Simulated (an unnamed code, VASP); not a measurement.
## One calculation of CaTe2As2, two programs

```
Te As Ca
1.0
     4.28956    0.00000    0.00000
    -2.14478    3.71487    0.00000
     0.00000    0.00000   18.33004
Te As Ca
4 4 2
Direct
  0.33333 0.66667 0.17198
  0.66667 0.33333 0.67198
  0.33333 0.66667 0.32802
  0.66667 0.33333 0.82802
  0.33333 0.66667 0.60362
  0.66667 0.33333 0.10362
  0.33333 0.66667 0.89638
  0.66667 0.33333 0.39638
  0.00000 0.00000 0.00000
  0.00000 0.00000 0.50000
```

Alike in both runs: task single point; functional PBE; k mesh 5 × 5 × 1; collinear spin.

|  | VASP | unnamed code |
| --- | --- | --- |
| version | VASP 6.6.1 | unnamed code |
| potentials or method | VASP PAW PBE potentials, release 64 (Te, As, Ca_sv) | PAW plane waves |
| plane-wave cutoff (eV) | 500 | 420 |
| occupations | fermi-dirac, width 0.1 eV | fermi-dirac |
| valence electrons in the cell | 64 | 144 |

|  | VASP | unnamed code | unnamed code less VASP |
| --- | --- | --- | --- |
| gap on the k mesh at the Fermi level (eV) | none | none | - |
| pressure (GPa) | 5.1 | 5.0 | -0.08 |
| traceless stress, the component that is largest in VASP (GPa) | -0.12 | -0.11 | +0.012 |
| rms of the force components (eV/Å) | 0.358 | 0.361 | +0.0029 |
| net moment per atom (μB) | 0.00 | 0.00 | 0.000 |

Atom by atom the forces differ by 0.004 eV/Å (rms over components). A gap of «none» marks a metal or a gap that the smearing closes. VASP's potentials hold 64 valence electrons a cell and the unnamed code's 144, so a difference there can come from the potentials and not from the codes. The unnamed code's warnings: seeded moment not kept, structure snapped to symmetry.

Neither program's run includes spin-orbit coupling.

Run times:

- unnamed code: 38 s of wall time on 1 thread of an Arm Neoverse V1, started by `dft run input.yaml --threads 1 --pin off --max-ram 2560MiB --backend cpu --events-out ev --progress --plain --runs-dir out`.

Each run was timed once on a host shared with other jobs, which can slow it. A run may also have computed things that aren't shown. The unnamed code was a development build. These times show the scale of the cost.
